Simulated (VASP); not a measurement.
# Ni (Fm-3m) in VASP: a series of runs

The runs below take Ni through single point, with LDA.

All numbers are computed with VASP 6.6.1; they aren't measurements. Logs are shortened: lines on timing, memory, paths and dates and some standing lists are left out, and cuts for length are marked.

### 1 The cell of the first run

It takes space group Fm-3m (No. 225, cubic). The conventional cell has a = 3.421 Å, b = 3.421 Å, c = 3.421 Å, α = 90.00°, β = 90.00°, γ = 90.00°. Ni (site symmetry m-3m) has 12 Ni at 2.42 Å within 3.2 Å.

### 2 Single point, LDA

Input file INCAR:

```
SYSTEM = Ni
ALGO = Normal
EDIFF = 1E-6
ENCUT = 600
GGA = CA
GGA_COMPAT = .FALSE.
ISIF = 2
ISMEAR = -1
LASPH = .TRUE.
LCHARG = .FALSE.
LREAL = .FALSE.
LWAVE = .FALSE.
NBANDS = 11
NELM = 120
PREC = Accurate
SIGMA = 0.1
```

Input file KPOINTS:

```
k-points
0
G
  10 10 10
  0 0 0
```

Input file POSCAR:

```
Ni
1.0
    0.0000000000      1.7104399105      1.7104399105
    1.7104399105      0.0000000000      1.7104399105
    1.7104399105      1.7104399105      0.0000000000
Ni
1
Direct
    0.0000000000      0.0000000000      0.0000000000
```

Potentials or basis: VASP PAW LDA potentials, release 64 (Ni).

On the command line:

```sh
> cat potpaw_LDA.64/Ni/POTCAR > POTCAR
> mpirun -np 1 vasp_std > vasp.out
```

OUTCAR:

```text
SYSTEM = Ni
   EDIFF = 1E-6
   ENCUT = 600
   GGA = CA
   ISIF = 2
   ISMEAR = -1
   LASPH = .TRUE.
   LREAL = .FALSE.
   NELM = 120
   PREC = Accurate

 ion  position               nearest neighbor table
   1  0.000  0.000  0.000-

  LATTYP: Found a face centered cubic cell.
 ALAT       =     3.4208798210

  Lattice vectors:

 A1 = (   0.0000000000,   1.7104399105,   1.7104399105)
 A2 = (   1.7104399105,   0.0000000000,   1.7104399105)
 A3 = (   1.7104399105,   1.7104399105,   0.0000000000)

Analysis of symmetry for initial positions (statically):
=====================================================================
 Subroutine PRICEL returns:
 Original cell was already a primitive cell.

 Routine SETGRP: Setting up the symmetry group for a
 face centered cubic supercell.

 Subroutine GETGRP returns: Found 48 space group operations
 (whereof 48 operations were pure point group operations)
 out of a pool of 48 trial point group operations.

The static configuration has the point symmetry O_h .

Analysis of symmetry for dynamics (positions and initial velocities):
=====================================================================
 Subroutine PRICEL returns:
 Original cell was already a primitive cell.

 Routine SETGRP: Setting up the symmetry group for a
 face centered cubic supercell.

 Subroutine GETGRP returns: Found 48 space group operations
 (whereof 48 operations were pure point group operations)
 out of a pool of 48 trial point group operations.

The dynamic configuration has the point symmetry O_h .

 Subroutine INISYM returns: Found 48 space group operations
 (whereof 48 operations are pure point group operations),
 and found     1 'primitive' translations

----------------------------------------------------------------------------------------

                                     Primitive cell

  volume of cell :      10.0081

  direct lattice vectors                    reciprocal lattice vectors
     0.000000000  1.710439911  1.710439911    -0.292322459  0.292322459  0.292322459
     1.710439911  0.000000000  1.710439911     0.292322459 -0.292322459  0.292322459
     1.710439911  1.710439911  0.000000000     0.292322459  0.292322459 -0.292322459

  length of vectors
     2.418927319  2.418927319  2.418927319     0.506317351  0.506317351  0.506317351

  position of ions in fractional coordinates (direct lattice)
     0.000000000  0.000000000  0.000000000

  ion indices of the primitive-cell ions
   primitive index   ion index
                 1           1

----------------------------------------------------------------------------------------

 KPOINTS: k-points

Automatic generation of k-mesh.
 Grid dimensions read from file:
 generate k-points for:   10   10   10

 Generating k-lattice:

  Cartesian coordinates                     Fractional coordinates (reciprocal lattice)
    -0.029232246  0.029232246  0.029232246     0.100000000  0.000000000  0.000000000
     0.029232246 -0.029232246  0.029232246     0.000000000  0.100000000  0.000000000
     0.029232246  0.029232246 -0.029232246     0.000000000  0.000000000  0.100000000

  Length of vectors
     0.050631735  0.050631735  0.050631735

  Shift w.r.t. Gamma in fractional coordinates (k-lattice)
     0.000000000  0.000000000  0.000000000

 Subroutine IBZKPT returns following result:
 ===========================================

 Found     47 irreducible k-points:

 Following reciprocal coordinates:
            Coordinates               Weight
  0.000000  0.000000  0.000000      1.000000
  0.100000  0.000000  0.000000      8.000000
  0.200000  0.000000  0.000000      8.000000
  0.300000  0.000000  0.000000      8.000000
  0.400000  0.000000  0.000000      8.000000
  0.500000  0.000000  0.000000      4.000000
[... 16 lines left out ...]
  0.300000  0.300000  0.000000      6.000000
  0.400000  0.300000  0.000000     24.000000
 [... further k-points ...]
   k-points           NKPTS =     47   k-points in BZ     NKDIM =     47   number of bands    NBANDS=     11
   number of dos      NEDOS =    301   number of ions     NIONS =      1
   total plane-waves  NPLWV =   8000
   dimension x,y,z NGX =    20 NGY =   20 NGZ =   20
   dimension x,y,z NGXF=    40 NGYF=   40 NGZF=   40
   ions per type =               1
   NGX,Y,Z   is equivalent  to a cutoff of  13.75, 13.75, 13.75 a.u.
   NGXF,Y,Z  is equivalent  to a cutoff of  27.49, 27.49, 27.49 a.u.
 SYSTEM =  Ni
   PREC   = accura    normal or accurate (medium, high low for compatibility)
   ISTART =      0    job   : 0-new  1-cont  2-samecut
   ICHARG =      2    charge: 1-file 2-atom 10-const
   ISPIN  =      1    spin polarized calculation?
   LNONCOLLINEAR =      F non collinear calculations
   LSORBIT =      F    spin-orbit coupling
   LASPH  =      T    aspherical Exc in radial PAW
   ENCUT  =  600.0 eV  44.10 Ry    6.64 a.u.   4.83  4.83  4.83*2*pi/ulx,y,z
   NELM   =    120;   NELMIN=  2; NELMDL= -5     # of ELM steps
   EDIFF  = 0.1E-05   stopping-criterion for ELM
   LREAL  =      F    real-space projection
   EDIFFG = 0.1E-04   stopping-criterion for IOM
   NSW    =      0    number of steps for IOM
   IBRION =     -1    ionic relax: 0-MD 1-quasi-New 2-CG
   NFREE  =      0    steps in history (QN), initial steepest desc. (CG)
   ISIF   =      2    stress and relaxation
   ISYM   =      2    0-nonsym 1-usesym 2-fastsym
   POTIM  = 0.5000    time-step for ionic-motion
   TEBEG  =    0.0;   TEEND  =   0.0 temperature during run
   PSTRESS=    0.0 pullay stress
   NELECT =      10.0000    total number of electrons
   NUPDOWN=      -1.0000    fix difference up-down
   EMIN   =  10.00;   EMAX   =-10.00  energy-range for DOS
   EFERMI =   0.00;   METHOD = LEGACY
   ISMEAR =    -1;   SIGMA  =   0.10  broadening in eV -4-tet -1-fermi 0-gaus
   EFERMI_NEDOS =   21; number of points for ismear=-14 and -15
   IALGO  =     38    algorithm
   IMIX   =      4    mixing-type and parameters
     AMIX     =   0.40;   BMIX     =  1.00
     AMIX_MAG =   1.60;   BMIX_MAG =  1.00
  volume/ion in A,a.u.               =      10.01        67.54
  Fermi-wavevector in a.u.,A,eV,Ry     =   1.636655  3.092829 36.445082  2.678638
  Thomas-Fermi vector in A             =   2.727925
   LORBIT       =      0    0 simple, 1 ext, 2 COOP (PROOUT), +10 PAW based schemes
   GGA     = CA    functional components
   LHFCALC =     F    Hartree Fock is set to
   AEXX    =    0.0000 exact exchange contribution
   IVDW    =     0    specifies the selected vdW correction
   LEPSILON=     F    determine dielectric tensor
   LRPA    =     F    only Hartree local field effects (RPA)
 non-spin polarized calculation
  energy-cutoff  :      600.00
  volume of cell :       10.01
 maximum number of plane-waves:       343
   NGX =  9   NGY =  9   NGZ =  9

 number of electron      10.0000000 magnetization

 number of electron       9.9999994 magnetization

 Free energy of the ion-electron system (eV)
  ---------------------------------------------------
  ext. energy  EPLUGINS =         0.00000000
  ---------------------------------------------------
  free energy    TOTEN  =        -6.58804410 eV

  energy without entropy =       -6.50911721  energy(sigma->0) =       -6.54858065

 E-fermi :  10.1801     XC(G=0): -14.1133

 val. band max:       10.1744767787   @ k =   0.5000   0.2000   0.0000
 cond. band min:      10.1953315446   @ k =  -0.3000   0.4000   0.2000
 fundamental gap:      0.0208547658
 Fermi energy:        10.1800517149

 k-point     1 :       0.0000    0.0000    0.0000
  band No.  band energies     occupation
      1       0.7144      2.00000
      2       8.0248      2.00000
      3       8.0248      2.00000
      4       8.0248      2.00000
      5       9.3008      1.99970
      6       9.3008      1.99970
      7      34.7404      0.00000
      8      39.1947      0.00000
      9      39.1947      0.00000
     10      39.1947      0.00000
     11      42.5377      0.00000

 k-point     2 :       0.1000    0.0000    0.0000
  band No.  band energies     occupation
      1       1.1282      2.00000
      2       7.9072      2.00000
      3       8.1193      2.00000
      4       8.1193      2.00000
      5       9.2627      1.99979
      6       9.2627      1.99979
      7      33.2686      0.00000
      8      36.3237      0.00000
      9      38.5230      0.00000
     10      38.5230      0.00000
     11      43.5277      0.00000

 k-point     3 :       0.2000    0.0000    0.0000
  band No.  band energies     occupation
      1       2.2972      2.00000
      2       7.6672      2.00000
      3       8.2639      2.00000
      4       8.2639      2.00000
      5       9.2833      1.99974
      6       9.2833      1.99974
      7      28.2941      0.00000
      8      35.4165      0.00000
      9      37.5713      0.00000
     10      37.5713      0.00000
     11      43.5434      0.00000

 k-point     4 :       0.3000    0.0000    0.0000
  band No.  band energies     occupation
      1       3.8867      2.00000
      2       7.6885      2.00000
      3       8.2023      2.00000
      4       8.2023      2.00000
      5       9.5867      1.99471
      6       9.5867      1.99471
      7      23.2285      0.00000
      8      34.4475      0.00000
      9      36.8917      0.00000
     10      36.8917      0.00000
     11      41.7393      0.00000
[... 239 lines left out ...]
 k-point    22 :      -0.2000    0.2000    0.0000
  band No.  band energies     occupation
      1       4.5117      2.00000
      2       7.2551      2.00000
      3       7.9745      2.00000
      4       8.7632      2.00000
      5       8.8832      2.00000
      6      10.5167      0.06671
      7      25.5325      0.00000
      8      26.4437      0.00000
      9      36.8024      0.00000
     10      37.6763      0.00000
     11      41.4132      0.00000

 k-point    23 :       0.3000    0.3000    0.0000
  band No.  band energies     occupation
      1       4.6408      2.00000
      2       6.6194      2.00000
      3       8.7664      2.00000
      4       9.3643      1.99943
      5       9.3643      1.99943
      6       9.8366      1.93750
      7      28.7455      0.00000
      8      29.0917      0.00000
      9      29.0917      0.00000
     10      31.9062      0.00000
     11      36.5084      0.00000

 k-point    24 :       0.4000    0.3000    0.0000
  band No.  band energies     occupation
      1       5.3376      2.00000
      2       6.4205      2.00000
      3       8.7256      2.00000
      4       9.4683      1.99838
      5      10.0924      1.41230
      6      10.6672      0.01520
      7      25.1192      0.00000
      8      26.3402      0.00000
      9      28.1338      0.00000
     10      32.7836      0.00000
     11      37.6301      0.00000

 [... further k-points ...]
[... 5 lines left out ...]
  --------------------------------------------------------------------------------------
  -------------------------------------------------------------------------------------
  Total       -0.0092864     -0.0092864     -0.0092864     -0.0000000     -0.0000000     -0.0000000
  in kB       -1.4866325     -1.4866325     -1.4866325     -0.0000000     -0.0000000     -0.0000000
  external PRESSURE =      -1.4866325 kB  Pullay stress =       0.0000000 kB

 VOLUME and BASIS-vectors are now :
 -----------------------------------------------------------------------------
  energy-cutoff  :      600.00
  volume of cell :       10.01
      direct lattice vectors                 reciprocal lattice vectors
     0.000000000  1.710439911  1.710439911    -0.292322459  0.292322459  0.292322459
     1.710439911  0.000000000  1.710439911     0.292322459 -0.292322459  0.292322459
     1.710439911  1.710439911  0.000000000     0.292322459  0.292322459 -0.292322459

 POSITION                                       TOTAL-FORCE (eV/Angst)
 -----------------------------------------------------------------------------------
      0.00000      0.00000      0.00000         0.000000      0.000000      0.000000
 -----------------------------------------------------------------------------------
    total drift:                                0.000000     -0.000000     -0.000000

  FREE ENERGIE OF THE ION-ELECTRON SYSTEM (eV)
  ---------------------------------------------------
  free  energy   TOTEN  =        -6.5880440960 eV

  energy  without entropy=       -6.5091172096  energy(sigma->0) =       -6.54858065
```

Wall time 11 s (1 thread of Intel Xeon 8259CL, shared host); peak memory 0.12 GiB.

Results:

* Free energy: -6.5880 eV
* Pressure: -0.1 GPa
* Band gap on the k mesh: zero (band 5 reaches 10.34 eV, above the bottom of band 6 at 9.26 eV)

Caveat: the run has no spin polarisation. Spin polarisation is off, so any magnetic state and its effect on volume and gap are missing.

### 3 Single point, LDA

Input file INCAR:

```
SYSTEM = Ni
  PREC = Accurate
  ENCUT = 600
  EDIFF = 1E-6
  ISMEAR = -1
  SIGMA = 0.1
  LREAL = .FALSE.
  LASPH = .TRUE.
  NELM = 120
  ALGO = Normal
  ISIF = 2
  LWAVE = .FALSE.
  LCHARG = .TRUE.
  GGA = CA
  LELF = .TRUE.
  LVHAR = .TRUE.
  NBANDS = 11
  GGA_COMPAT = .FALSE.
```

Input file KPOINTS:

```
regular mesh
0
G
  13 13 13
  0 0 0
```

POSCAR is that of step 2.

Potentials or basis: VASP PAW LDA potentials, release 64 (Ni).

On the command line:

```sh
> cat potpaw_LDA.64/Ni/POTCAR > POTCAR
> mpirun -np 1 vasp_std > vasp.out
```

It took 18 s on 1 thread of Intel Xeon 8259CL, shared host; peak memory 0.12 GiB.

The run converged. Its results:

```
Free energy            : -6.5878 eV
Pressure               : 0.0 GPa
Band gap on the k mesh : zero (band 5 reaches 10.30 eV, above the bottom of band 6 at 9.24 eV)
```

Levels at points of the mesh, in eV from the Fermi level:
```
           k point  band 2  band 3  band 4  band 5  band 6  band 7  band 8  band 9
(0.00, 0.00, 0.00)   -2.15   -2.15   -2.15   -0.87   -0.87   24.58   29.03   29.03
```

Caveat: the run has no spin polarisation. Spin polarisation is off, so any magnetic state and its effect on volume and gap are missing.

### 4 Single point, LDA

Input file INCAR:

```
ALGO = Normal ; EDIFF = 1E-6
ENCUT = 600 ; GGA = CA
GGA_COMPAT = F ; ISIF = 2
ISMEAR = -1 ; LASPH = T
LCHARG = T ; LELF = T
LREAL = F ; LVHAR = T
LWAVE = F ; NBANDS = 11
NELM = 120 ; PREC = Accurate
SIGMA = 0.01
```

Input file KPOINTS:

```
k-points
0
Gamma
  16 16 16
```

POSCAR is that of step 3.

On the command line:

```sh
> cat potpaw_LDA.64/Ni/POTCAR > POTCAR
> mpirun -np 1 vasp_std > vasp.out
```

Run time: 28 s. Hardware: 1 thread of Intel Xeon 8259CL, shared host; peak memory 0.13 GiB.

It converged, with:

* Free energy: -6.5381 eV
* Pressure: -0.8 GPa
* Band gap on the k mesh: zero (band 5 reaches 10.33 eV, above the bottom of band 6 at 9.25 eV)

Levels at points of the mesh, in eV from the Fermi level:
```tsv
k point	band 3	band 4	band 5	band 6	band 7	band 8
(0.00, 0.00, 0.00)	-2.12	-2.12	-0.83	-0.83	24.61	29.06
(0.50, 0.00, 0.00)	-2.16	-0.26	-0.01	-0.01	6.68	23.08
(0.50, 0.50, 0.00)	-0.01	0.19	0.19	2.67	10.34	15.74
```

Caveat: the run has no spin polarisation. Spin polarisation is off, so any magnetic state and its effect on volume and gap are missing.

### 5 Summary

| k mesh | smearing | gap on the mesh (eV) | pressure (GPa) |
| --- | --- | --- | --- |
| 10 × 10 × 10 | fermi-dirac 0.1 eV | none | -0.1 |
| 13 × 13 × 13 | fermi-dirac 0.1 eV | none | 0.0 |
| 16 × 16 × 16 | fermi-dirac 0.01 eV | none | -0.8 |

Alike in all rows: task single point; level LDA; potentials or basis VASP PAW LDA potentials, release 64 (Ni); no spin polarisation; cell as given; cutoff (eV) 600.

Every run on the cell as given and a fine mesh finds a metal.

Caveats: the run has no spin polarisation.

Absolute energies hang on the potentials; compare differences alone.
